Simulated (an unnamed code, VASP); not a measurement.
## Two plane-wave programs on Al2Cu

```
CELL_PARAMETERS angstrom
-3.17745 3.17745 2.36805
3.17745 -3.17745 2.36805
3.17745 3.17745 -2.36805
ATOMIC_POSITIONS crystal
Al 0.15872 0.65872 0.81744
Al 0.65872 0.84128 0.50000
Al 0.84128 0.34128 0.18256
Al 0.34128 0.15872 0.50000
Cu 0.75000 0.75000 0.00000
Cu 0.25000 0.25000 0.00000
```

Alike in both runs: task single point; functional PBE; k mesh 10 × 10 × 10; occupations gaussian, width 0.15 eV; no spin polarisation.

```csv
,VASP,unnamed code
version,VASP 6.6.1,unnamed code
potentials or method,"VASP PAW PBE potentials, release 64 (Al, Cu)","scalar-relativistic, plane waves, PAW"
plane-wave cutoff (eV),520,520
valence electrons in the cell,34,50
```

|  | VASP | unnamed code | unnamed code less VASP |
| --- | --- | --- | --- |
| gap on the k mesh at the Fermi level (eV) | none | none | - |
| pressure (GPa) | -5.2 | -5.3 | -0.13 |
| traceless stress, the component that is largest in VASP (GPa) | 6.69 | 6.70 | +0.010 |
| rms of the force components (eV/Å) | 0.061 | 0.059 | -0.0022 |

Atom by atom the forces differ by 0.002 eV/Å (rms over components). A gap of «none» marks a metal or a gap that the smearing closes. VASP's potentials hold 34 valence electrons a cell and the unnamed code's 50, so a difference there can come from the potentials and not from the codes.

Time and hardware:

|  | VASP | unnamed code |
| --- | --- | --- |
| wall time | not given | 3.7 s |
| run on | 1 core | 4 threads |
| processor | AMD EPYC 7R43 (Zen 3) | Intel Xeon 6975P-C (Granite Rapids) |
| launch command | `mpirun -np 1 vasp_std > vasp.out` | `dft run input.yaml --threads 4 --pin off --max-ram 8192MiB --backend cpu --events-out ev --progress --plain --runs-dir out` |

Each time is that of a single run on a host shared with other jobs, which can slow it. A run may also have computed things that aren't shown. The unnamed code was a development build.
